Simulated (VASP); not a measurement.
The system is PbS.

```
Pb S
1.0
     0.00000    3.36688    3.36688
     3.36688    0.00000    3.36688
     3.36688    3.36688    0.00000
Pb S
1 1
Direct
  0.00000 0.00000 0.00000
  0.75000 0.75000 0.75000
```

This cell differs from its parent crystal: Sn replaced by Pb, lengths x 1.017, strained.

Base run:

* Program: VASP 6.6.1
* Functional: PBEsol
* Potentials or basis: VASP PAW PBE potentials, release 64 (Pb_d, S)
* Cutoff: 500 eV
* k mesh: 8 × 8 × 8
* Occupations: gaussian, width 0.02 eV
* Spin: no spin polarisation

Its results: band gap on the k mesh 0.84 eV (least direct gap 1.27 eV); pressure -2.8 GPa.

Q: The run is repeated on the same cell with these changes: k mesh from 8 × 8 × 8 to 6 × 6 × 6; occupations from gaussian, width 0.02 eV to gaussian, width 0.1 eV. What comes out?

A: Band gap on the k mesh 0.94 eV (least direct gap 1.27 eV); pressure -2.8 GPa.

Caveats: the PAW data sets were made with another functional, which shifts forces and pressure a little; spin-orbit coupling is left out, which moves the levels of the heavy elements.

A k mesh can miss the band edges.

Time and hardware: of two timed runs behind this (PBEsol single point; inputs of 2 atoms), the shorter took 18 s of wall time and the longer 35 s, on one MPI rank of AMD EPYC 7R13 (Zen 3). Launch command: `mpirun -np 1 vasp_std > vasp.out`. The hosts were shared with other jobs, which can slow a run.
